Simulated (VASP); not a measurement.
P, 1 atom in the cell. The structure is cubic, space group Im-3m (No. 229). The conventional cell has a = 3.007 Å, b = 3.007 Å, c = 3.007 Å, α = 90.00°, β = 90.00°, γ = 90.00°. P (site symmetry m-3m) has 14 P at 2.60 to 3.01 Å within 3.4 Å. This isn't the form of P at room conditions, which is orthorhombic.

| Quantity | Value |
| --- | --- |
| Program | VASP 6.6.1 |
| Task | single point |
| Functional | LDA |
| Potentials or basis | VASP PAW LDA potentials, release 64 (P) |
| Cutoff | 500 eV |
| k mesh | 17 × 17 × 17 |
| Occupations | fermi-dirac, width 0.05 eV |
| Spin | no spin polarisation |
| Dipole correction | no |
| Further INCAR settings | ALGO = Normal; EDIFF = 1e-06; NBANDS = 8 |

Potentials or basis: VASP PAW LDA potentials, release 64 (P).

Command:

```sh
$ cat potpaw_LDA.64/P/POTCAR > POTCAR
$ mpirun -np 1 vasp_std > vasp.out
```

Hardware: 1 thread of Intel(R) Xeon(R) Processor (Emerald Rapids), with other jobs on the host.

Task: Estimate the wall time of this run.

Result: It took 9.4 s on 1 thread of Intel(R) Xeon(R) Processor (Emerald Rapids) (shared host), peak memory 0.12 GiB. Counts: scf iterations 9, k points 165.
